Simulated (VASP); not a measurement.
# CoSn2 (Fmm2) in VASP: single point with PBEsol

Aim: the single point of CoSn2 with PBEsol.

Program: VASP 6.6.1. These are calculated values, not measurements. Logs are shortened: lines on timing, memory, paths and dates and some standing lists are left out, and cuts for length are marked.

## Step 1: The cell of the first run

Symmetry: Fmm2, No. 42, orthorhombic system. Conventional cell: a = 5.398 Å, b = 8.881 Å, c = 8.881 Å, α = 90.00°, β = 90.00°, γ = 90.00°. Within 3.5 Å of Co (site symmetry 2) lie 8 Sn at 2.66 to 2.70 Å and 2 Co at 2.70 Å. Within 3.5 Å of Sn (site symmetry mm2) lie 4 Co at 2.66 Å and 11 Sn at 3.01 to 3.48 Å. Sn (site symmetry m) has 4 Co at 2.70 Å and 11 Sn at 2.95 to 3.48 Å within 3.6 Å. Within 3.6 Å of Sn (site symmetry mm2) lie 4 Co at 2.70 Å and 11 Sn at 3.01 to 3.41 Å.

## Step 2: Single point, PBEsol (atom 3 (Sn) moved +0.160 Å along Cartesian [1 1 0])

Contents of INCAR:

```
ALGO = Normal ; EDIFF = 1E-6
ENCUT = 600 ; GGA = PS
GGA_COMPAT = F ; ISIF = 2
ISMEAR = 0 ; LASPH = T
LCHARG = T ; LELF = T
LREAL = F ; LVHAR = T
LWAVE = F ; NBANDS = 46
NELM = 120 ; PREC = Accurate
SIGMA = 0.15
```

Contents of KPOINTS:

```
k-points
0
Gamma
  12 12 12
```

Contents of POSCAR:

```
CoSn2
1.0
   -3.1397850718      3.1397850718      2.6987582994
    3.1397850718     -3.1397850718      2.6987582994
    3.1397850718      3.1397850718     -2.6987582994
Co Sn
2 4
Direct
    0.2500000000      0.2500000000      0.0000000000
    0.7500000000      0.7500000000      0.0000000000
    0.6843443251      0.1843443251      0.8686886503
    0.1663276325      0.3336723675      0.5000000000
    0.3336723675      0.8336723675      0.1673447349
    0.8336723675      0.6663276325      0.5000000000
```

Potentials or basis: VASP PAW PBE potentials, release 64 (Co, Sn_d).

Started as:

```console
$ cat potpaw_PBE.64/Co/POTCAR potpaw_PBE.64/Sn_d/POTCAR > POTCAR
$ mpirun -np 1 vasp_std > vasp.out
```

OUTCAR:

```text
EDIFF = 1E-6
   ENCUT = 600
   GGA = PS
   ISIF = 2
   ISMEAR = 0
   LASPH = T
   LREAL = F
   NELM = 120
   PREC = Accurate

 ion  position               nearest neighbor table
   1  0.250  0.250  0.000-   3 2.66   3 2.66   2 2.70   2 2.70   5 2.70   4 2.70   6 2.70   4 2.70
                             6 2.70   5 2.70
   2  0.750  0.750  0.000-   3 2.66   3 2.66   1 2.70   1 2.70   5 2.70   6 2.70   4 2.70   4 2.70
                             6 2.70   5 2.70
   3  0.684  0.184  0.869-   1 2.66   2 2.66   1 2.66   2 2.66   5 3.01   5 3.01   5 3.11   4 3.17
                             6 3.17   6 3.39   4 3.39   4 3.48   6 3.48   6 3.48   4 3.48
   4  0.166  0.334  0.500-   2 2.70   1 2.70   1 2.70   2 2.70   6 2.95   6 3.08   6 3.08   3 3.17
                             5 3.31   5 3.31   3 3.39   5 3.41   5 3.41   3 3.48   3 3.48
   5  0.334  0.834  0.167-   1 2.70   2 2.70   1 2.70   2 2.70   3 3.01   3 3.01   3 3.11   6 3.31
                             4 3.31   6 3.31   4 3.31   6 3.41   4 3.41   4 3.41   6 3.41
   6  0.834  0.666  0.500-   1 2.70   2 2.70   2 2.70   1 2.70   4 2.95   4 3.08   4 3.08   3 3.17
                             5 3.31   5 3.31   3 3.39   5 3.41   5 3.41   3 3.48   3 3.48

  LATTYP: Found a body centered tetragonal cell.
 ALAT       =     6.2795701436
 C/A-ratio  =     0.8595359993

  Lattice vectors:

 A1 = (  -3.1397850718,   3.1397850718,   2.6987582994)
 A2 = (   3.1397850718,  -3.1397850718,   2.6987582994)
 A3 = (   3.1397850718,   3.1397850718,  -2.6987582994)

Analysis of symmetry for initial positions (statically):
=====================================================================
 Subroutine PRICEL returns:
 Original cell was already a primitive cell.

 Routine SETGRP: Setting up the symmetry group for a
 body centered tetragonal supercell.

 Subroutine GETGRP returns: Found  4 space group operations
 (whereof  2 operations were pure point group operations)
 out of a pool of 16 trial point group operations.

The static configuration has the point symmetry C_1h.
 The point group associated with its full space group is C_2v.

Analysis of symmetry for dynamics (positions and initial velocities):
=====================================================================
 Subroutine PRICEL returns:
 Original cell was already a primitive cell.

 Routine SETGRP: Setting up the symmetry group for a
 body centered tetragonal supercell.

 Subroutine GETGRP returns: Found  4 space group operations
 (whereof  2 operations were pure point group operations)
 out of a pool of 16 trial point group operations.

The dynamic configuration has the point symmetry C_1h.
 The point group associated with its full space group is C_2v.

 Subroutine INISYM returns: Found  4 space group operations
 (whereof  2 operations are pure point group operations),
 and found     1 'primitive' translations

----------------------------------------------------------------------------------------

                                     Primitive cell

  volume of cell :     106.4201

  direct lattice vectors                    reciprocal lattice vectors
    -3.139785072  3.139785072  2.698758299     0.000000000  0.159246569  0.185270389
     3.139785072 -3.139785072  2.698758299     0.159246569  0.000000000  0.185270389
     3.139785072  3.139785072 -2.698758299     0.159246569  0.159246569  0.000000000

  length of vectors
     5.196132884  5.196132884  5.196132884     0.244304291  0.244304291  0.225208658

  position of ions in fractional coordinates (direct lattice)
     0.250000000  0.250000000  0.000000000
     0.750000000  0.750000000  0.000000000
     0.684344325  0.184344325  0.868688650
     0.166327632  0.333672368  0.500000000
     0.333672368  0.833672368  0.167344735
     0.833672368  0.666327632  0.500000000

  ion indices of the primitive-cell ions
   primitive index   ion index
                 1           1
                 2           2
                 3           3
                 4           4
                 5           5
                 6           6

----------------------------------------------------------------------------------------

 KPOINTS: k-points

Automatic generation of k-mesh.
 Grid dimensions read from file:
 generate k-points for:   12   12   12

 Generating k-lattice:

  Cartesian coordinates                     Fractional coordinates (reciprocal lattice)
     0.000000000  0.013270547  0.015439199     0.083333333 -0.000000000  0.000000000
     0.013270547  0.000000000  0.015439199    -0.000000000  0.083333333  0.000000000
     0.013270547  0.013270547  0.000000000     0.000000000  0.000000000  0.083333333

  Length of vectors
     0.020358691  0.020358691  0.018767388

  Shift w.r.t. Gamma in fractional coordinates (k-lattice)
     0.000000000  0.000000000  0.000000000

 Subroutine IBZKPT returns following result:
 ===========================================

 Found    280 irreducible k-points:

 Following reciprocal coordinates:
            Coordinates               Weight
  0.000000  0.000000  0.000000      1.000000
  0.083333  0.000000  0.000000      8.000000
  0.166667  0.000000  0.000000      8.000000
  0.250000  0.000000  0.000000      8.000000
  0.333333  0.000000  0.000000      8.000000
  0.416667 -0.000000  0.000000      8.000000
[... 16 lines left out ...]
 -0.250000  0.000000  0.333333      8.000000
 -0.250000  0.083333  0.000000      8.000000
 [... further k-points ...]
   k-points           NKPTS =    280   k-points in BZ     NKDIM =    280   number of bands    NBANDS=     46
   number of dos      NEDOS =    301   number of ions     NIONS =      6
   total plane-waves  NPLWV =  74088
   dimension x,y,z NGX =    42 NGY =   42 NGZ =   42
   dimension x,y,z NGXF=    84 NGYF=   84 NGZF=   84
   ions per type =               2   4
   NGX,Y,Z   is equivalent  to a cutoff of  13.44, 13.44, 13.44 a.u.
   NGXF,Y,Z  is equivalent  to a cutoff of  26.88, 26.88, 26.88 a.u.
 SYSTEM =  unknown system
   PREC   = accura    normal or accurate (medium, high low for compatibility)
   ISTART =      0    job   : 0-new  1-cont  2-samecut
   ICHARG =      2    charge: 1-file 2-atom 10-const
   ISPIN  =      1    spin polarized calculation?
   LNONCOLLINEAR =      F non collinear calculations
   LSORBIT =      F    spin-orbit coupling
   LASPH  =      T    aspherical Exc in radial PAW
   ENCUT  =  600.0 eV  44.10 Ry    6.64 a.u.  10.38 10.38 10.38*2*pi/ulx,y,z
   NELM   =    120;   NELMIN=  2; NELMDL= -5     # of ELM steps
   EDIFF  = 0.1E-05   stopping-criterion for ELM
   LREAL  =      F    real-space projection
   EDIFFG = 0.1E-04   stopping-criterion for IOM
   NSW    =      0    number of steps for IOM
   IBRION =     -1    ionic relax: 0-MD 1-quasi-New 2-CG
   NFREE  =      0    steps in history (QN), initial steepest desc. (CG)
   ISIF   =      2    stress and relaxation
   ISYM   =      2    0-nonsym 1-usesym 2-fastsym
   POTIM  = 0.5000    time-step for ionic-motion
   TEBEG  =    0.0;   TEEND  =   0.0 temperature during run
   PSTRESS=    0.0 pullay stress
   NELECT =      74.0000    total number of electrons
   NUPDOWN=      -1.0000    fix difference up-down
   EMIN   =  10.00;   EMAX   =-10.00  energy-range for DOS
   EFERMI =   0.00;   METHOD = LEGACY
   ISMEAR =     0;   SIGMA  =   0.15  broadening in eV -4-tet -1-fermi 0-gaus
   EFERMI_NEDOS =   21; number of points for ismear=-14 and -15
   IALGO  =     38    algorithm
   IMIX   =      4    mixing-type and parameters
     AMIX     =   0.40;   BMIX     =  1.00
     AMIX_MAG =   1.60;   BMIX_MAG =  1.00
  volume/ion in A,a.u.               =      17.74       119.69
  Fermi-wavevector in a.u.,A,eV,Ry     =   1.450366  2.740793 28.620673  2.103560
  Thomas-Fermi vector in A             =   2.567986
   LORBIT       =      0    0 simple, 1 ext, 2 COOP (PROOUT), +10 PAW based schemes
   GGA     = PS    functional components
   LHFCALC =     F    Hartree Fock is set to
   AEXX    =    0.0000 exact exchange contribution
   IVDW    =     0    specifies the selected vdW correction
   LEPSILON=     F    determine dielectric tensor
   LRPA    =     F    only Hartree local field effects (RPA)
 non-spin polarized calculation
 Gauss-broadening in eV      SIGMA  =   0.15
  energy-cutoff  :      600.00
  volume of cell :      106.42
 maximum number of plane-waves:      3589
 NGX is ok and might be reduce to    42
   NGX = 21   NGY = 21   NGZ = 21

 number of electron      73.9999999 magnetization

 Free energy of the ion-electron system (eV)
  ---------------------------------------------------
  ext. energy  EPLUGINS =         0.00000000
  ---------------------------------------------------
  free energy    TOTEN  =       -33.21605719 eV

  energy without entropy =      -33.17971671  energy(sigma->0) =      -33.19788695

 E-fermi :  10.8880     XC(G=0): -12.0975

 val. band max:       10.8873006005   @ k =  -0.1667   0.4167   0.1667
 cond. band min:      10.8888217280   @ k =   0.4167  -0.1667   0.3333
 fundamental gap:      0.0015211276
 Fermi energy:        10.8879984556

 k-point     1 :       0.0000    0.0000    0.0000
  band No.  band energies     occupation
      1     -10.6413      2.00000
      2     -10.6186      2.00000
      3     -10.5983      2.00000
      4     -10.5836      2.00000
      5     -10.5830      2.00000
      6     -10.5754      2.00000
[... 38 lines left out ...]
     45      15.6994      0.00000
     46      16.4669      0.00000

 k-point     2 :       0.0833    0.0000    0.0000
  band No.  band energies     occupation
      1     -10.6436      2.00000
      2     -10.6156      2.00000
      3     -10.6128      2.00000
      4     -10.6069      2.00000
      5     -10.5898      2.00000
      6     -10.5669      2.00000
[... 38 lines left out ...]
     45      15.7227      0.00000
     46      16.6192      0.00000

 k-point     3 :       0.1667    0.0000    0.0000
  band No.  band energies     occupation
      1     -10.6533      2.00000
      2     -10.6435      2.00000
      3     -10.6262      2.00000
      4     -10.6037      2.00000
      5     -10.5965      2.00000
      6     -10.5629      2.00000
[... 1018 lines left out ...]
     45      16.1538      0.00000
     46      16.4522      0.00000

 k-point    24 :      -0.2500    0.0833    0.0000
  band No.  band energies     occupation
      1     -10.6579      2.00000
      2     -10.6469      2.00000
      3     -10.6357      2.00000
      4     -10.6052      2.00000
      5     -10.5897      2.00000
      6     -10.5641      2.00000
[... 38 lines left out ...]
     45      15.4021      0.00000
     46      17.3177      0.00000

 [... further k-points ...]

------------------------ aborting loop because EDIFF is reached ----------------------------------------

  FORCE on cell =-STRESS in cart. coord.  units (eV):
  Direction    XX          YY          ZZ          XY          YZ          ZX
  --------------------------------------------------------------------------------------
  -------------------------------------------------------------------------------------
  Total        0.2293220      0.2293220      0.8581556     -0.1854163      0.0000000      0.0000000
  in kB        3.4524903      3.4524903     12.9197109     -2.7914815      0.0000000      0.0000000
  external PRESSURE =       6.6082305 kB  Pullay stress =       0.0000000 kB

 VOLUME and BASIS-vectors are now :
 -----------------------------------------------------------------------------
  energy-cutoff  :      600.00
  volume of cell :      106.42
      direct lattice vectors                 reciprocal lattice vectors
    -3.139785072  3.139785072  2.698758299     0.000000000  0.159246569  0.185270389
     3.139785072 -3.139785072  2.698758299     0.159246569  0.000000000  0.185270389
     3.139785072  3.139785072 -2.698758299     0.159246569  0.159246569  0.000000000

 POSITION                                       TOTAL-FORCE (eV/Angst)
 -----------------------------------------------------------------------------------
      0.00000      0.00000      1.34938         0.041272      0.041272     -0.000000
      0.00000      0.00000      4.04814         0.041272      0.041272     -0.000000
      1.15760      4.29739     -0.00000        -0.776877     -0.776877      0.000000
      2.09532      1.04447      0.00000         0.060100      0.286803     -0.000000
      2.09532     -1.04447      2.69876         0.347431      0.347431     -0.000000
      1.04447      2.09532      2.69876         0.286803      0.060100     -0.000000
 -----------------------------------------------------------------------------------
    total drift:                               -0.000227     -0.000227      0.000000

  FREE ENERGIE OF THE ION-ELECTRON SYSTEM (eV)
  ---------------------------------------------------
  free  energy   TOTEN  =       -33.2160571942 eV

  energy  without entropy=      -33.1797167050  energy(sigma->0) =      -33.19788695
```

Wall time 29 min (1 thread of Intel Xeon 8259CL, shared host); peak memory 1.2 GiB.

What came out:

```
Free energy            : -33.2161 eV
Pressure               : 0.7 GPa
Largest force          : 1.099 eV/Å
Band gap on the k mesh : zero (bands 37 and 38 overlap by 1.61 eV)
```

Forces on the atoms (eV/Å):
```
Co   0.041  0.041  0.000
Co   0.041  0.041  0.000
Sn  -0.777 -0.777  0.000
Sn   0.060  0.287  0.000
Sn   0.347  0.347  0.000
Sn   0.287  0.060  0.000
```

Stress tensor (GPa, compression positive):
```
 0.35 -0.28  0.00
-0.28  0.35  0.00
 0.00  0.00  1.29
```

Levels at points of the mesh, in eV from the Fermi level:
```
           k point  band 34  band 35  band 36  band 37  band 38  band 39  band 40  band 41
(0.00, 0.00, 0.00)    -1.19    -1.17    -1.09    -0.63    -0.60     0.36     0.46     0.54
(0.50, 0.00, 0.00)    -0.99    -0.75    -0.74     0.14     0.26     1.96     2.01     3.20
(0.50, 0.50, 0.00)    -1.14    -0.95    -0.76    -0.60     0.68     0.79     1.39     2.99
(0.00, 0.00, 0.50)    -1.18    -1.01    -0.72    -0.62     0.73     0.92     1.39     3.04
(0.50, 0.50, 0.50)    -0.75    -0.71     0.16     0.27     1.87     2.53     2.72     2.81
```

Caveat: the cell differs from its parent crystal (atom 3 (Sn) moved +0.160 Å along Cartesian [1 1 0]); the PAW data sets were made with another functional, which shifts forces and pressure a little; spin-orbit coupling is left out, which moves the levels of the heavy elements; the run has no spin polarisation.
